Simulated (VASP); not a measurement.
# Cr3Cu (Pm-3m) in VASP: further runs

The runs below take Cr3Cu through single point, with PBE+D3(BJ).

Everything below comes from runs of VASP 6.6.1. Logs are shortened: lines on timing, memory, paths and dates and some standing lists are left out, and cuts for length are marked.

### Step 1. The cell of the first run

Symmetry: Pm-3m, No. 221, cubic system. The conventional cell has a = 3.561 Å, b = 3.561 Å, c = 3.561 Å, α = 90.00°, β = 90.00°, γ = 90.00°. Cr (site symmetry 4/mmm) has 8 Cr at 2.52 Å and 4 Cu at 2.52 Å within 3.3 Å. Within 3.3 Å of Cu (site symmetry m-3m) lie 12 Cr at 2.52 Å.

### Step 2. Single point, PBE+D3(BJ), collinear spin, ferromagnetic start

File INCAR:

```
  PREC = Accurate
  ENCUT = 600
  EDIFF = 1E-6
  ISMEAR = -1
  SIGMA = 0.1
  LREAL = False
  LASPH = True
  NELM = 200
  ALGO = Normal
  ISIF = 2
  LWAVE = False
  LCHARG = True
  ISPIN = 2
  MAGMOM = 3 3 3 0
  LORBIT = 11
  LMAXMIX = 4
  GGA = PE
  IVDW = 12
  LELF = True
  LVHAR = True
  NBANDS = 36
  GGA_COMPAT = False
```

File KPOINTS:

```
Automatic mesh
0
Gamma
  5 5 5
```

File POSCAR:

```
Cr3Cu
1.0
    3.5614514134      0.0000000000      0.0000000000
    0.0000000000      3.5614514134      0.0000000000
    0.0000000000      0.0000000000      3.5614514134
Cr Cu
3 1
Direct
    0.0000000000      0.5000000000      0.5000000000
    0.5000000000      0.0000000000      0.5000000000
    0.5000000000      0.5000000000      0.0000000000
    0.0000000000      0.0000000000      0.0000000000
```

Potentials or basis: VASP PAW PBE potentials, release 64 (Cr_pv, Cu).

The run is started by

```bash
> cat potpaw_PBE.64/Cr_pv/POTCAR potpaw_PBE.64/Cu/POTCAR > POTCAR
> mpirun -np 1 vasp_std > vasp.out
```

OUTCAR:

```text
PREC = Accurate
   ENCUT = 600
   EDIFF = 1E-6
   ISMEAR = -1
   LREAL = False
   LASPH = True
   NELM = 200
   ISIF = 2
   ISPIN = 2
   LORBIT = 11
   GGA = PE
   IVDW = 12
 IVDW          = 12

 ion  position               nearest neighbor table
   1  0.000  0.500  0.500-   2 2.52   3 2.52   4 2.52   3 2.52   4 2.52   2 2.52   4 2.52   4 2.52
                             2 2.52   3 2.52   3 2.52   2 2.52
   2  0.500  0.000  0.500-   1 2.52   3 2.52   4 2.52   3 2.52   4 2.52   1 2.52   3 2.52   3 2.52
                             1 2.52   4 2.52   4 2.52   1 2.52
   3  0.500  0.500  0.000-   1 2.52   2 2.52   4 2.52   1 2.52   2 2.52   2 2.52   4 2.52   2 2.52
                             1 2.52   4 2.52   1 2.52   4 2.52
   4  0.000  0.000  0.000-   1 2.52   2 2.52   3 2.52   1 2.52   2 2.52   1 2.52   3 2.52   1 2.52
                             2 2.52   3 2.52   2 2.52   3 2.52

  LATTYP: Found a simple cubic cell.
 ALAT       =     3.5614514134

  Lattice vectors:

 A1 = (   3.5614514134,   0.0000000000,   0.0000000000)
 A2 = (   0.0000000000,   3.5614514134,   0.0000000000)
 A3 = (   0.0000000000,   0.0000000000,   3.5614514134)

Analysis of symmetry for initial positions (statically):
=====================================================================
 Subroutine PRICEL returns:
 Original cell was already a primitive cell.

 Routine SETGRP: Setting up the symmetry group for a
 simple cubic supercell.

 Subroutine GETGRP returns: Found 48 space group operations
 (whereof 48 operations were pure point group operations)
 out of a pool of 48 trial point group operations.

The static configuration has the point symmetry O_h .

Analysis of symmetry for dynamics (positions and initial velocities):
=====================================================================
 Subroutine PRICEL returns:
 Original cell was already a primitive cell.

 Routine SETGRP: Setting up the symmetry group for a
 simple cubic supercell.

 Subroutine GETGRP returns: Found 48 space group operations
 (whereof 48 operations were pure point group operations)
 out of a pool of 48 trial point group operations.

The dynamic configuration has the point symmetry O_h .

Analysis of structural, dynamic, and magnetic symmetry:
=====================================================================
 Subroutine PRICEL returns:
 Original cell was already a primitive cell.

 Routine SETGRP: Setting up the symmetry group for a
 simple cubic supercell.

 Subroutine GETGRP returns: Found 48 space group operations
 (whereof 48 operations were pure point group operations)
 out of a pool of 48 trial point group operations.

The overall configuration has the point symmetry O_h .

 Subroutine INISYM returns: Found 48 space group operations
 (whereof 48 operations are pure point group operations),
 and found     1 'primitive' translations

----------------------------------------------------------------------------------------

                                     Primitive cell

  volume of cell :      45.1732

  direct lattice vectors                    reciprocal lattice vectors
     3.561451413  0.000000000  0.000000000     0.280784400  0.000000000  0.000000000
     0.000000000  3.561451413  0.000000000     0.000000000  0.280784400  0.000000000
     0.000000000  0.000000000  3.561451413     0.000000000  0.000000000  0.280784400

  length of vectors
     3.561451413  3.561451413  3.561451413     0.280784400  0.280784400  0.280784400

  position of ions in fractional coordinates (direct lattice)
     0.000000000  0.500000000  0.500000000
     0.500000000  0.000000000  0.500000000
     0.500000000  0.500000000  0.000000000
     0.000000000  0.000000000  0.000000000

  ion indices of the primitive-cell ions
   primitive index   ion index
                 1           1
                 2           2
                 3           3
                 4           4

----------------------------------------------------------------------------------------

 KPOINTS: Automatic mesh

Automatic generation of k-mesh.
 Grid dimensions read from file:
 generate k-points for:    5    5    5

 Generating k-lattice:

  Cartesian coordinates                     Fractional coordinates (reciprocal lattice)
     0.056156880  0.000000000  0.000000000     0.200000000  0.000000000  0.000000000
     0.000000000  0.056156880  0.000000000     0.000000000  0.200000000  0.000000000
     0.000000000  0.000000000  0.056156880     0.000000000  0.000000000  0.200000000

  Length of vectors
     0.056156880  0.056156880  0.056156880

  Shift w.r.t. Gamma in fractional coordinates (k-lattice)
     0.000000000  0.000000000  0.000000000

 Subroutine IBZKPT returns following result:
 ===========================================

 Found     10 irreducible k-points:

 Following reciprocal coordinates:
            Coordinates               Weight
  0.000000  0.000000  0.000000      1.000000
  0.200000  0.000000  0.000000      6.000000
  0.400000  0.000000  0.000000      6.000000
  0.200000  0.200000  0.000000     12.000000
  0.400000  0.200000  0.000000     24.000000
  0.400000  0.400000  0.000000     12.000000
  0.200000  0.200000  0.200000      8.000000
  0.400000  0.200000  0.200000     24.000000
  0.400000  0.400000  0.200000     24.000000
  0.400000  0.400000  0.400000      8.000000
   k-points           NKPTS =     10   k-points in BZ     NKDIM =     10   number of bands    NBANDS=     36
   number of dos      NEDOS =    301   number of ions     NIONS =      4
   total plane-waves  NPLWV =  21952
   dimension x,y,z NGX =    28 NGY =   28 NGZ =   28
   dimension x,y,z NGXF=    56 NGYF=   56 NGZF=   56
   ions per type =               3   1
   NGX,Y,Z   is equivalent  to a cutoff of  13.07, 13.07, 13.07 a.u.
   NGXF,Y,Z  is equivalent  to a cutoff of  26.14, 26.14, 26.14 a.u.
 SYSTEM =  unknown system
   PREC   = accura    normal or accurate (medium, high low for compatibility)
   ISTART =      0    job   : 0-new  1-cont  2-samecut
   ICHARG =      2    charge: 1-file 2-atom 10-const
   ISPIN  =      2    spin polarized calculation?
   LNONCOLLINEAR =      F non collinear calculations
   LSORBIT =      F    spin-orbit coupling
   LASPH  =      T    aspherical Exc in radial PAW
   ENCUT  =  600.0 eV  44.10 Ry    6.64 a.u.   7.11  7.11  7.11*2*pi/ulx,y,z
   NELM   =    200;   NELMIN=  2; NELMDL= -5     # of ELM steps
   EDIFF  = 0.1E-05   stopping-criterion for ELM
   LREAL  =      F    real-space projection
   EDIFFG = 0.1E-04   stopping-criterion for IOM
   NSW    =      0    number of steps for IOM
   IBRION =     -1    ionic relax: 0-MD 1-quasi-New 2-CG
   NFREE  =      0    steps in history (QN), initial steepest desc. (CG)
   ISIF   =      2    stress and relaxation
   ISYM   =      2    0-nonsym 1-usesym 2-fastsym
   POTIM  = 0.5000    time-step for ionic-motion
   TEBEG  =    0.0;   TEEND  =   0.0 temperature during run
   PSTRESS=    0.0 pullay stress
   NELECT =      47.0000    total number of electrons
   NUPDOWN=      -1.0000    fix difference up-down
   EMIN   =  10.00;   EMAX   =-10.00  energy-range for DOS
   EFERMI =   0.00;   METHOD = LEGACY
   ISMEAR =    -1;   SIGMA  =   0.10  broadening in eV -4-tet -1-fermi 0-gaus
   EFERMI_NEDOS =   21; number of points for ismear=-14 and -15
   IALGO  =     38    algorithm
   IMIX   =      4    mixing-type and parameters
     AMIX     =   0.40;   BMIX     =  1.00
     AMIX_MAG =   1.60;   BMIX_MAG =  1.00
  volume/ion in A,a.u.               =      11.29        76.21
  Fermi-wavevector in a.u.,A,eV,Ry     =   1.658875  3.134820 37.441430  2.751868
  Thomas-Fermi vector in A             =   2.746381
   LORBIT       =     11    0 simple, 1 ext, 2 COOP (PROOUT), +10 PAW based schemes
   GGA     = PE    functional components
   LHFCALC =     F    Hartree Fock is set to
   AEXX    =    0.0000 exact exchange contribution
   IVDW    =    12    specifies the selected vdW correction
   LEPSILON=     F    determine dielectric tensor
   LRPA    =     F    only Hartree local field effects (RPA)
 spin polarized calculation
  energy-cutoff  :      600.00
  volume of cell :       45.17
 maximum number of plane-waves:      1516
   NGX = 15   NGY = 15   NGZ = 15

 number of electron      46.9999961 magnetization       0.0001384

 number of electron      46.9999961 magnetization      -0.0000176

 Free energy of the ion-electron system (eV)
  ---------------------------------------------------
  ext. energy  EPLUGINS =         0.00000000
  ---------------------------------------------------
  free energy    TOTEN  =       -31.14356869 eV

  energy without entropy =      -31.04034509  energy(sigma->0) =      -31.09195689

 E-fermi :  10.4802     XC(G=0): -13.6107

 val. band max:       10.3292600627   @ k =   0.2000   0.2000   0.2000
 cond. band min:      10.5220776327   @ k =   0.4000   0.4000   0.2000
 fundamental gap:      0.1928175700
 Fermi energy:        10.4801991773

 spin component 1

 k-point     1 :       0.0000    0.0000    0.0000
  band No.  band energies     occupation
      1     -32.7681      1.00000
      2     -32.7681      1.00000
      3     -32.7681      1.00000
      4     -32.3723      1.00000
      5     -32.3723      1.00000
      6     -32.3723      1.00000
[... 369 lines left out ...]
     34      17.8597      0.00000
     35      17.8603      0.00000
 Fermi energy:        10.4801991773

 spin component 2

 k-point     1 :       0.0000    0.0000    0.0000
  band No.  band energies     occupation
      1     -32.7681      1.00000
      2     -32.7681      1.00000
      3     -32.7681      1.00000
      4     -32.3723      1.00000
      5     -32.3723      1.00000
      6     -32.3723      1.00000
[... 369 lines left out ...]
     34      17.8594      0.00000
     35      17.8604      0.00000
 [bands above 35 left out]

------------------------ aborting loop because EDIFF is reached ----------------------------------------

 Edisp (eV)   -2.12054

 E8    (eV) :    -0.9345

  FORCE on cell =-STRESS in cart. coord.  units (eV):
  Direction    XX          YY          ZZ          XY          YZ          ZX
  --------------------------------------------------------------------------------------
  -------------------------------------------------------------------------------------
  Total      -0.08123    -0.08123    -0.08123    -0.00000     0.00000     0.00000
  in kB      -2.88107    -2.88107    -2.88107    -0.00000     0.00000     0.00000
  external pressure =       -2.88 kB  Pullay stress =        0.00 kB

 VOLUME and BASIS-vectors are now :
 -----------------------------------------------------------------------------
  energy-cutoff  :      600.00
  volume of cell :       45.17
      direct lattice vectors                 reciprocal lattice vectors
     3.561451413  0.000000000  0.000000000     0.280784400  0.000000000  0.000000000
     0.000000000  3.561451413  0.000000000     0.000000000  0.280784400  0.000000000
     0.000000000  0.000000000  3.561451413     0.000000000  0.000000000  0.280784400

 POSITION                                       TOTAL-FORCE (eV/Angst)
 -----------------------------------------------------------------------------------
      0.00000      1.78073      1.78073         0.000000      0.000000      0.000000
      1.78073      0.00000      1.78073         0.000000      0.000000      0.000000
      1.78073      1.78073      0.00000         0.000000      0.000000      0.000000
      0.00000      0.00000      0.00000         0.000000      0.000000      0.000000
 -----------------------------------------------------------------------------------
    total drift:                                0.000000      0.000000      0.000000

  FREE ENERGIE OF THE ION-ELECTRON SYSTEM (eV)
  ---------------------------------------------------
  free  energy   TOTEN  =       -33.2641057600 eV

  energy  without entropy=      -33.1608821544  energy(sigma->0) =      -33.21249396

 total charge

# of ion       s       p       d       tot
------------------------------------------
    1        0.424   6.366   4.232  11.022
    2        0.424   6.366   4.232  11.022
    3        0.424   6.366   4.232  11.022
    4        0.568   0.631   9.068  10.268
--------------------------------------------------
tot          1.840  19.729  21.764  43.333

 magnetization (x)

# of ion       s       p       d       tot
------------------------------------------
    1        0.000  -0.000   0.000   0.000
    2        0.000  -0.000   0.000   0.000
    3        0.000  -0.000   0.000   0.000
    4       -0.000  -0.000  -0.000  -0.000
--------------------------------------------------
tot          0.000  -0.000   0.000   0.000
```

Wall time 49 s (1 thread of Intel Xeon 8481C, shared host); peak memory 0.2 GiB.

What came out:

```
Free energy                                           : -33.2641 eV
Pressure                                              : -0.3 GPa
Net moment                                            : 0.00 μB per cell
Valence electrons inside the program's atomic spheres : Cr 11.02; Cu 10.27
Dispersion energy per atom                            : -0.530 eV
```

Caveat: the moments typed at the start vanished in this run.

### Step 3. Single point, PBE+D3(BJ), collinear spin, ferromagnetic start

This run uses another cell than the first one, of 11.68 Å³/atom.

File INCAR:

```
SYSTEM = Cr3Cu
PREC = Accurate ; ENCUT = 600
EDIFF = 1E-6 ; ISMEAR = -1
SIGMA = 0.1 ; LREAL = .FALSE.
LASPH = .TRUE. ; NELM = 200
ALGO = Normal ; ISIF = 2
LWAVE = .FALSE. ; LCHARG = .FALSE.
ISPIN = 2 ; MAGMOM = 3 3 3 0
LORBIT = 11 ; LMAXMIX = 4
GGA = PE ; IVDW = 12
NBANDS = 36 ; GGA_COMPAT = .FALSE.
```

File KPOINTS:

```
regular mesh
0
G
  5 5 5
  0 0 0
```

File POSCAR:

```
Cr3Cu
1.0
    3.6019200000      0.0000000000      0.0000000000
    0.0000000000      3.6019200000      0.0000000000
    0.0000000000      0.0000000000      3.6019200000
Cr Cu
3 1
Direct
    0.0000000000      0.5000000000      0.5000000000
    0.5000000000      0.0000000000      0.5000000000
    0.5000000000      0.5000000000      0.0000000000
    0.0000000000      0.0000000000      0.0000000000
```

Potentials or basis: VASP PAW PBE potentials, release 64 (Cr_pv, Cu).

The run is started by

```bash
> cat potpaw_PBE.64/Cr_pv/POTCAR potpaw_PBE.64/Cu/POTCAR > POTCAR
> mpirun -np 1 vasp_std > vasp.out
```

Run time: 56 s. Hardware: 1 thread of Intel Xeon 8481C, shared host; peak memory 0.21 GiB.

It converged, with:

| Quantity | Value |
| --- | --- |
| Free energy | -33.2247 eV |
| Pressure | -7.8 GPa |
| Net moment | 0.00 μB per cell |
| Valence electrons inside the program's atomic spheres | Cr 10.95; Cu 10.21 |
| Dispersion energy per atom | -0.512 eV |

Levels at points of the mesh, in eV from the Fermi level:
Spin up:
| k point | band 20 | band 21 | band 22 | band 23 | band 24 | band 25 | band 26 | band 27 |
| --- | --- | --- | --- | --- | --- | --- | --- | --- |
| (0.00, 0.00, 0.00) | -0.98 | -0.98 | 1.05 | 1.05 | 1.05 | 1.75 | 1.75 | 2.34 |
Spin down:
| k point | band 21 | band 22 | band 23 | band 24 | band 25 | band 26 |
| --- | --- | --- | --- | --- | --- | --- |
| (0.00, 0.00, 0.00) | -0.98 | 1.05 | 1.05 | 1.05 | 1.75 | 1.75 |

Caveat: the cell stands under tension; the moments typed at the start vanished in this run.

(Continued in part 2 of 2.)
